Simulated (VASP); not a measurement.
# Ga10SiO18 (a cell with a defect) in VASP: notebook, part 2 of 2

VASP 6.6.1.

### 4 Single point, PBE

INCAR reads:

```
ALGO = Normal
EDIFF = 1E-6
ENCUT = 520
GGA = PE
GGA_COMPAT = False
ISIF = 2
ISMEAR = -1
LASPH = True
LCHARG = True
LELF = True
LREAL = False
LVHAR = True
LWAVE = False
NBANDS = 141
NELECT = 244.0
NELM = 120
PREC = Accurate
SIGMA = 0.01
```

KPOINTS reads:

```
Automatic mesh
0
Gamma
  1 1 1
  0.25 0.25 0.25
```

POSCAR reads:

```
Ga10SiO18
1.0
    0.0000000000      9.2496621800      0.0000000000
   -1.3977182400      0.0000000000      5.7085775500
    6.2279771500     -1.5416103600      0.0067278600
Si Ga O
1 10 18
Direct
    0.1212602341      0.6865387380      0.6919544842
    0.2268332036      0.3289465291      0.3365451596
    0.2960800851      0.2039856318      0.8249579783
    0.0307285173      0.7992672397      0.1786569496
    0.5506340309      0.3187652975      0.3226254725
    0.6381088784      0.1948867398      0.8082707482
    0.3691357943      0.7875806036      0.1875852700
    0.7721223731      0.6777052129      0.6846510247
    0.8874625622      0.3220674729      0.3130050953
    0.9739158174      0.1954358069      0.8163874192
    0.6927598706      0.7978762856      0.1837654844
    0.1658534828      0.7372680869     -0.0043177659
    0.1620818961      0.2592741517      1.0066199763
    0.2398001433      0.4417733427      0.6618172417
    0.0601282729      0.5842986687      0.3669424039
    0.0543168599      0.1139571152      0.3206028041
    0.2391033275      0.8964343185      0.6761695646
    0.5033285042      0.7540658604      0.0234187769
    0.4961217841      0.2459657716      0.9780700376
    0.6300117755      0.4183012925      0.6429433265
    0.3852777980      0.5378964556      0.3222970539
    0.3841551922      0.1042962503      0.3430164755
    0.6407943744      0.9070013870      0.6367915756
    0.8353749317      0.7435991594      0.0128618180
    0.8371870921      0.2586431754      0.9886316433
    0.9557325337      0.4402831048      0.6585678829
    0.7333807993      0.5605151779      0.3421056688
    0.7261524675      0.1159760987      0.3135390290
    0.9623720906      0.8675117234      0.6889339598
```

Potentials or basis: VASP PAW PBE potentials, release 64 (Si, Ga_d, O).

On the command line:

```bash
$ cat potpaw_PBE.64/Si/POTCAR potpaw_PBE.64/Ga_d/POTCAR potpaw_PBE.64/O/POTCAR > POTCAR
$ mpirun -np 1 vasp_std > vasp.out
```

OUTCAR:

```text
EDIFF = 1E-6
   ENCUT = 520
   GGA = PE
   ISIF = 2
   ISMEAR = -1
   LASPH = True
   LREAL = False
   NELECT = 244.0
   NELM = 120
   PREC = Accurate

 ion  position               nearest neighbor table
   1  0.121  0.687  0.692-  17 1.68  14 1.81  29 1.81  12 1.84  15 1.97  26 2.05
   2  0.227  0.329  0.337-  21 1.94  22 1.96  13 2.00  16 2.00  14 2.01  15 2.16
   3  0.296  0.204  0.825-  17 1.85  19 1.86  13 1.88  14 1.93
   4  0.031  0.799  0.179-  24 1.85  16 1.85  12 1.89  15 1.92
   5  0.551  0.319  0.323-  20 1.96  21 2.00  28 2.02  22 2.04  19 2.09  27 2.17
   6  0.638  0.195  0.808-  23 1.80  20 1.86  19 1.88  25 1.91
   7  0.369  0.788  0.188-  18 1.79  21 1.86  22 1.89  12 1.96
   8  0.772  0.678  0.685-  23 1.84  20 1.94  24 1.99  29 2.07  27 2.09  26 2.21
   9  0.887  0.322  0.313-  28 1.92  25 1.97  16 1.97  27 2.01  26 2.10  15 2.13
  10  0.974  0.195  0.816-  13 1.85  25 1.86  29 1.90  26 1.93
  11  0.693  0.798  0.184-  18 1.79  28 1.86  24 1.89  27 1.89
  12  0.166  0.737  0.996-   1 1.84   4 1.89   7 1.96
  13  0.162  0.259  0.007-  10 1.85   3 1.88   2 2.00
  14  0.240  0.442  0.662-   1 1.81   3 1.93   2 2.01
  15  0.060  0.584  0.367-   4 1.92   1 1.97   9 2.13   2 2.16
  16  0.054  0.114  0.321-   4 1.85   9 1.97   2 2.00
  17  0.239  0.896  0.676-   1 1.68   3 1.85
  18  0.503  0.754  0.023-  11 1.79   7 1.79
  19  0.496  0.246  0.978-   3 1.86   6 1.88   5 2.09
  20  0.630  0.418  0.643-   6 1.86   8 1.94   5 1.96
  21  0.385  0.538  0.322-   7 1.86   2 1.94   5 2.00
  22  0.384  0.104  0.343-   7 1.89   2 1.96   5 2.04
  23  0.641  0.907  0.637-   6 1.80   8 1.84
  24  0.835  0.744  0.013-   4 1.85  11 1.89   8 1.99
  25  0.837  0.259  0.989-  10 1.86   6 1.91   9 1.97
  26  0.956  0.440  0.659-  10 1.93   1 2.05   9 2.10   8 2.21
  27  0.733  0.561  0.342-  11 1.89   9 2.01   8 2.09   5 2.17
  28  0.726  0.116  0.314-  11 1.86   9 1.92   5 2.02
  29  0.962  0.868  0.689-   1 1.81  10 1.90   8 2.07

  LATTYP: Found a triclinic cell.
 ALAT       =     5.8771994966
 B/A-ratio  =     1.6412011407
 C/A-ratio  =     2.7541529852
 COS(alpha) =     0.0064926560
 COS(beta)  =     0.5439765005
 COS(gamma) =     0.7621873503

  Lattice vectors:

 A1 = (   1.3977182400,   0.0000000000,  -5.7085775500)
 A2 = (   7.6256953900,  -1.5416103600,  -5.7018496900)
 A3 = (  -9.6605178200,  -6.1664414600, -11.4306108200)

Analysis of symmetry for initial positions (statically):
=====================================================================
 Subroutine PRICEL returns:
 Original cell was already a primitive cell.

 Routine SETGRP: Setting up the symmetry group for a
 triclinic supercell.

 Subroutine GETGRP returns: Found  1 space group operations
 (whereof  1 operations were pure point group operations)
 out of a pool of  2 trial point group operations.

The static configuration has the point symmetry C_1 .

Analysis of symmetry for dynamics (positions and initial velocities):
=====================================================================
 Subroutine PRICEL returns:
 Original cell was already a primitive cell.

 Routine SETGRP: Setting up the symmetry group for a
 triclinic supercell.

 Subroutine GETGRP returns: Found  1 space group operations
 (whereof  1 operations were pure point group operations)
 out of a pool of  2 trial point group operations.

The dynamic configuration has the point symmetry C_1 .
[... 105 lines left out ...]

 Found      1 irreducible k-points:

 Following reciprocal coordinates:
            Coordinates               Weight
  0.250000  0.250000  0.250000      2.000000
   k-points           NKPTS =      1   k-points in BZ     NKDIM =      1   number of bands    NBANDS=    141
   number of dos      NEDOS =    301   number of ions     NIONS =     29
   total plane-waves  NPLWV = 161280
   dimension x,y,z NGX =    70 NGY =   48 NGZ =   48
   dimension x,y,z NGXF=   140 NGYF=   96 NGZF=   96
   ions per type =               1  10  18
   NGX,Y,Z   is equivalent  to a cutoff of  12.58, 13.58, 12.44 a.u.
   NGXF,Y,Z  is equivalent  to a cutoff of  25.16, 27.16, 24.87 a.u.
 SYSTEM =  unknown system
   PREC   = accura    normal or accurate (medium, high low for compatibility)
   ISTART =      0    job   : 0-new  1-cont  2-samecut
   ICHARG =      2    charge: 1-file 2-atom 10-const
   ISPIN  =      1    spin polarized calculation?
   LNONCOLLINEAR =      F non collinear calculations
   LSORBIT =      F    spin-orbit coupling
   LASPH  =      T    aspherical Exc in radial PAW
   ENCUT  =  520.0 eV  38.22 Ry    6.18 a.u.  17.20 10.93 11.93*2*pi/ulx,y,z
   NELM   =    120;   NELMIN=  2; NELMDL= -5     # of ELM steps
   EDIFF  = 0.1E-05   stopping-criterion for ELM
   LREAL  =      F    real-space projection
   EDIFFG = 0.1E-04   stopping-criterion for IOM
   NSW    =      0    number of steps for IOM
   IBRION =     -1    ionic relax: 0-MD 1-quasi-New 2-CG
   NFREE  =      0    steps in history (QN), initial steepest desc. (CG)
   ISIF   =      2    stress and relaxation
   ISYM   =      2    0-nonsym 1-usesym 2-fastsym
   POTIM  = 0.5000    time-step for ionic-motion
   TEBEG  =    0.0;   TEEND  =   0.0 temperature during run
   PSTRESS=    0.0 pullay stress
   NELECT =     244.0000    total number of electrons
   NUPDOWN=      -1.0000    fix difference up-down
   EMIN   =  10.00;   EMAX   =-10.00  energy-range for DOS
   EFERMI =   0.00;   METHOD = LEGACY
   ISMEAR =    -1;   SIGMA  =   0.01  broadening in eV -4-tet -1-fermi 0-gaus
   EFERMI_NEDOS =   21; number of points for ismear=-14 and -15
   IALGO  =     38    algorithm
   IMIX   =      4    mixing-type and parameters
     AMIX     =   0.40;   BMIX     =  1.00
     AMIX_MAG =   1.60;   BMIX_MAG =  1.00
  volume/ion in A,a.u.               =      11.34        76.54
  Fermi-wavevector in a.u.,A,eV,Ry     =   1.481948  2.800475 29.880695  2.196169
  Thomas-Fermi vector in A             =   2.595795
   LORBIT       =      0    0 simple, 1 ext, 2 COOP (PROOUT), +10 PAW based schemes
   GGA     = PE    functional components
   LHFCALC =     F    Hartree Fock is set to
   AEXX    =    0.0000 exact exchange contribution
   IVDW    =     0    specifies the selected vdW correction
   LEPSILON=     F    determine dielectric tensor
   LRPA    =     F    only Hartree local field effects (RPA)
 non-spin polarized calculation
  energy-cutoff  :      520.00
  volume of cell :      328.94
 maximum number of plane-waves:      8866
 NGX is ok and might be reduce to    70
   NGX = 35   NGY = 21   NGZ = 23

 number of electron     244.0000000 magnetization

 Free energy of the ion-electron system (eV)
  ---------------------------------------------------
  ext. energy  EPLUGINS =         0.00000000
  ---------------------------------------------------
  free energy    TOTEN  =      -167.03313476 eV

  energy without entropy =     -167.03313476  energy(sigma->0) =     -167.03313476

 E-fermi :   3.6459     XC(G=0): -11.0597

 val. band max:        3.3844664567   @ k =   0.2500   0.2500   0.2500
 cond. band min:       7.0005158750   @ k =   0.2500   0.2500   0.2500
 fundamental gap:      3.6160494183
 Fermi energy:         3.6458996572

 k-point     1 :       0.2500    0.2500    0.2500
  band No.  band energies     occupation
      1     -15.9289      2.00000
      2     -15.3207      2.00000
      3     -15.0849      2.00000
      4     -14.8861      2.00000
      5     -14.7938      2.00000
      6     -14.6443      2.00000
[... 126 lines left out ...]
    133      10.3760      0.00000
    134      10.7466      0.00000
 [bands above 134 left out]

------------------------ aborting loop because EDIFF is reached ----------------------------------------

  FORCE on cell =-STRESS in cart. coord.  units (eV):
  Direction    XX          YY          ZZ          XY          YZ          ZX
  --------------------------------------------------------------------------------------
  -------------------------------------------------------------------------------------
  Total       15.6758135     17.8808981     14.8440950     -0.1420935      0.9608814     -0.7678829
  in kB       76.3528107     87.0932043     72.3017263     -0.6921006      4.6802034     -3.7401581
  external PRESSURE =      78.5825804 kB  Pullay stress =       0.0000000 kB

 VOLUME and BASIS-vectors are now :
 -----------------------------------------------------------------------------
  energy-cutoff  :      520.00
  volume of cell :      328.94
      direct lattice vectors                 reciprocal lattice vectors
     0.000000000  9.249662180  0.000000000     0.026753887  0.108112056  0.006550563
    -1.397718240  0.000000000  5.708577550    -0.000189185  0.000000000  0.175128666
     6.227977150 -1.541610360  0.006727860     0.160523321  0.000000000  0.039303377

 POSITION                                       TOTAL-FORCE (eV/Angst)
 -----------------------------------------------------------------------------------
      3.34989      0.05489      3.92381         0.022660     -0.009303     -0.024612
      1.63622      1.57931      1.88008        -0.008935      0.009421     -0.005321
      4.85271      1.46688      1.17002        -0.015350      0.020862     -0.005645
     -0.00448      0.00881      4.56388        -0.005488      0.003905      0.002431
      1.56376      4.59582      1.82187        -0.008473     -0.007996     -0.005104
      4.76149      4.65625      1.11796        -0.012247     -0.014323     -0.004332
[... 21 lines left out ...]
      1.79061      6.23331      0.66417         0.009548      0.004098     -0.006028
      3.07813      7.83955      4.95689        -0.008438      0.013573     -0.019446
 -----------------------------------------------------------------------------------
    total drift:                               -0.001558     -0.000572      0.002616

  FREE ENERGIE OF THE ION-ELECTRON SYSTEM (eV)
  ---------------------------------------------------
  free  energy   TOTEN  =      -167.0331347586 eV

  energy  without entropy=     -167.0331347586  energy(sigma->0) =     -167.03313476
```

Wall time 2.8 min (1 thread of Intel Xeon 8259CL, shared host); peak memory 0.38 GiB.

What came out:

```yaml
Free_energy: -167.0331 eV
Largest_force: 0.050 eV/Å
```

Forces in eV/Å, atoms in the order of the input:
```
Si   0.023 -0.009 -0.025
Ga  -0.009  0.009 -0.005
Ga  -0.015  0.021 -0.006
Ga  -0.005  0.004  0.002
Ga  -0.008 -0.008 -0.005
Ga  -0.012 -0.014 -0.004
Ga   0.021  0.008  0.006
Ga   0.012 -0.012  0.007
Ga  -0.012  0.006  0.000
Ga  -0.014 -0.010 -0.018
Ga   0.006 -0.017 -0.001
O   -0.032  0.000 -0.009
O    0.023 -0.003  0.009
O    0.012 -0.014  0.016
O    0.029  0.006  0.010
O    0.023  0.009 -0.004
O   -0.025  0.024  0.018
O   -0.049  0.003 -0.008
O    0.022  0.004  0.005
O    0.020 -0.006  0.003
O    0.010 -0.004  0.014
O    0.020 -0.004 -0.011
O   -0.034 -0.019 -0.003
O   -0.006  0.007 -0.007
O    0.020 -0.005  0.010
O   -0.011  0.007  0.031
O   -0.006  0.001  0.001
O    0.010  0.004 -0.006
O   -0.008  0.014 -0.019
```

Levels at points of the mesh, in eV from the Fermi level:
```tsv
k point	band 119	band 120	band 121	band 122	band 123	band 124	band 125	band 126
(0.25, 0.25, 0.25)	-0.77	-0.68	-0.41	-0.26	3.35	4.09	4.48	4.88
```

Caveat: the k points lie up to 1.10 Å⁻¹ apart, too coarse for converged energies, forces and pressures; the cell carries a net charge on a neutralising background, which shifts energy and pressure; the cell is charged against a uniform background, so pressure and absolute levels hang on convention.

### 5 Single point, PBE

INCAR reads:

```
SYSTEM = Ga10SiO18
PREC = Accurate
ENCUT = 520
EDIFF = 1E-6
ISMEAR = -1
SIGMA = 0.01
LREAL = .FALSE.
LASPH = .TRUE.
NELM = 120
ALGO = Normal
ISIF = 2
LWAVE = .FALSE.
LCHARG = .FALSE.
GGA = PE
NELECT = 244.0
NBANDS = 141
GGA_COMPAT = .FALSE.
```

KPOINTS is that of step 4.

POSCAR reads:

```
Ga10SiO18
1.0
    0.0000000000      9.2496621800      0.0000000000
   -1.3977182400      0.0000000000      5.7085775500
    6.2279771500     -1.5416103600      0.0067278600
Si Ga O
1 10 18
Direct
    0.1672038916      0.7417836938      0.7504999595
    0.2111474256      0.3264682090      0.3156889506
    0.3038584678      0.2452406369      0.8186563933
    0.0284482046      0.7859279880      0.1548979486
    0.5416954512      0.2953761970      0.3130375484
    0.6381290916      0.1979623623      0.7989914678
    0.4453403557      0.8243955159      0.3826277124
    0.7835315232      0.6455807611      0.6568448963
    0.8875091441      0.3164811684      0.2985655626
    0.9743755679      0.1779430847      0.7969995996
    0.6867453233      0.7924106684      0.1509021023
    0.1767408191      0.7517786824      0.0075939227
    0.1649070111      0.2435989172      0.9846652456
    0.2321483200      0.4749644936      0.6591033392
    0.0486092096      0.5437755306      0.2974517942
    0.0515178310      0.0984430821      0.3109505133
    0.2726467455      0.9199173490      0.6790381782
    0.4886697167      0.7942554802      0.1047876953
    0.5011753921      0.2694047769      0.9748923004
    0.6253011002      0.4182591816      0.6320027181
    0.3822070706      0.5170152370      0.3245348495
    0.3821055172      0.1263938194      0.4004364317
    0.6203791729      0.8900788965      0.6285198893
    0.8282063694      0.7387771884     -0.0206413167
    0.8341480883      0.2258875596      0.9654404661
    0.9277910189      0.3937628718      0.6280020710
    0.7392676997      0.5708314190      0.3293137462
    0.7191727848      0.1128649004      0.2877531961
    0.9863643471      0.8488877123      0.6740127232
```

On the command line:

```bash
$ cat potpaw_PBE.64/Si/POTCAR potpaw_PBE.64/Ga_d/POTCAR potpaw_PBE.64/O/POTCAR > POTCAR
$ mpirun -np 1 vasp_std > vasp.out
```

Wall time 2.6 min (1 thread of Intel Xeon 8259CL, shared host); peak memory 0.38 GiB.

Results (log left out):

```
Free energy   : -166.4223 eV
Largest force : 0.629 eV/Å
```

Forces on the atoms (eV/Å):
```
Si  -0.356 -0.423 -0.100
Ga   0.069  0.058  0.008
Ga  -0.008 -0.017 -0.035
Ga   0.054  0.023  0.040
Ga  -0.027  0.019 -0.003
Ga   0.021 -0.010 -0.046
Ga  -0.601 -0.122 -0.141
Ga   0.075 -0.065  0.079
Ga   0.000  0.025  0.010
Ga   0.060  0.024  0.018
Ga   0.063  0.047  0.007
O    0.062 -0.013 -0.039
O    0.063  0.008  0.046
O   -0.033 -0.063 -0.027
O    0.177 -0.006  0.121
O    0.036  0.000  0.020
O   -0.029 -0.137 -0.008
O   -0.079  0.091 -0.018
O    0.024  0.002 -0.019
O    0.020  0.034 -0.017
O    0.000  0.019  0.038
O   -0.039  0.025 -0.025
O    0.008  0.140 -0.031
O    0.084  0.026  0.005
O    0.038  0.029  0.034
O    0.065  0.124  0.095
O    0.080  0.044 -0.014
O    0.083  0.061  0.031
O    0.091  0.059 -0.029
```

Levels at points of the mesh, in eV from the Fermi level:
| k point | band 119 | band 120 | band 121 | band 122 | band 123 | band 124 | band 125 | band 126 |
| --- | --- | --- | --- | --- | --- | --- | --- | --- |
| (0.25, 0.25, 0.25) | -1.07 | -0.95 | -0.85 | -0.25 | 3.18 | 3.96 | 4.33 | 4.62 |

Caveat: the k points lie up to 1.10 Å⁻¹ apart, too coarse for converged energies, forces and pressures; the cell carries a net charge on a neutralising background, which shifts energy and pressure; the cell is charged against a uniform background, so pressure and absolute levels hang on convention.

### 6 Single point, PBE

INCAR reads:

```
  PREC = Accurate
  ENCUT = 520
  EDIFF = 1E-6
  ISMEAR = -1
  SIGMA = 0.01
  LREAL = F
  LASPH = T
  NELM = 120
  ALGO = Normal
  ISIF = 2
  LWAVE = F
  LCHARG = T
  GGA = PE
  LELF = T
  LVHAR = T
  NELECT = 244.0
  NBANDS = 141
  GGA_COMPAT = F
```

KPOINTS is that of step 5.

POSCAR reads:

```
Ga10SiO18
1.0
    0.0000000000      9.2496621800      0.0000000000
   -1.3977182400      0.0000000000      5.7085775500
    6.2279771500     -1.5416103600      0.0067278600
Si Ga O
1 10 18
Direct
    0.3011166582      0.7085260843      0.8500327962
    0.2144950514      0.3222687620      0.3064540670
    0.3058749529      0.2114323390      0.8274691304
    0.0324303461      0.7816128448      0.1516769421
    0.5520634980      0.3187653922      0.3171941957
    0.6432034344      0.2218776127      0.8086436840
    0.4218770712      0.8418361087      0.4634889652
    0.7894376116      0.6735319291      0.6581216924
    0.8907467382      0.3119365267      0.3029412806
    0.9637723165      0.1854376362      0.7871556765
    0.6761264535      0.7884716635      0.1399201065
    0.1772291111      0.7518783400     -0.0114170184
    0.1601672362      0.2340821948      0.9745502925
    0.2715452031      0.4459026603      0.6740752544
    0.0562303842      0.5402959008      0.2971153219
    0.0592295196      0.0955811442      0.3123766292
    0.2922169670      0.8895218525      0.6744377535
    0.4709934977      0.7484254151      0.0036382365
    0.5017014353      0.2530348890      0.9796151034
    0.6260233501      0.4379661094      0.6372754948
    0.3826751138      0.5339716164      0.3159426922
    0.3849554643      0.1117974013      0.3568541139
    0.6138164584      0.9125772103      0.6388695264
    0.8295115369      0.7456659250     -0.0124496500
    0.8355128732      0.2512877086      0.9801969832
    0.9244595714      0.4078448410      0.6196765146
    0.7125652918      0.5630404594      0.3118188897
    0.7098282100      0.1015738480      0.2829743234
    0.9286647057      0.8866729524      0.6350740960
```

Potentials or basis: VASP PAW PBE potentials, release 64 (Si, Ga_d, O).

On the command line:

```bash
$ cat potpaw_PBE.64/Si/POTCAR potpaw_PBE.64/Ga_d/POTCAR potpaw_PBE.64/O/POTCAR > POTCAR
$ mpirun -np 1 vasp_std > vasp.out
```

Wall time 2.8 min (1 thread of Intel Xeon 8259CL, shared host); peak memory 0.38 GiB.

It converged, with:

```
Free energy   : -167.2552 eV
Largest force : 0.320 eV/Å
```

Forces in eV/Å, atoms in the order of the input:
```
Si  -0.039  0.228  0.019
Ga  -0.002 -0.016  0.001
Ga  -0.008 -0.017 -0.005
Ga   0.000  0.031  0.009
Ga   0.001 -0.005 -0.001
Ga   0.043 -0.019 -0.052
Ga  -0.302 -0.093 -0.047
Ga   0.041 -0.068  0.037
Ga   0.014  0.000  0.026
Ga  -0.010 -0.040  0.013
Ga   0.049  0.014  0.006
O    0.044  0.052  0.012
O   -0.010 -0.020  0.014
O   -0.038  0.105 -0.007
O    0.015  0.002  0.033
O    0.033  0.012 -0.015
O   -0.025  0.013 -0.005
O   -0.039  0.063 -0.014
O    0.044 -0.020 -0.006
O    0.040 -0.023 -0.024
O    0.004 -0.004  0.009
O   -0.054  0.008  0.012
O    0.116 -0.065 -0.084
O    0.026  0.009 -0.007
O    0.040 -0.023  0.020
O    0.025  0.000  0.041
O    0.020 -0.024 -0.021
O    0.028 -0.005  0.003
O   -0.057 -0.091  0.035
```

Levels at points of the mesh, in eV from the Fermi level:
```tsv
k point	band 120	band 121	band 122	band 123	band 124	band 125
(0.25, 0.25, 0.25)	-0.76	-0.58	-0.25	3.34	4.04	4.52
```

Caveat: the k points lie up to 1.10 Å⁻¹ apart, too coarse for converged energies, forces and pressures; the cell carries a net charge on a neutralising background, which shifts energy and pressure; the cell is charged against a uniform background, so pressure and absolute levels hang on convention.
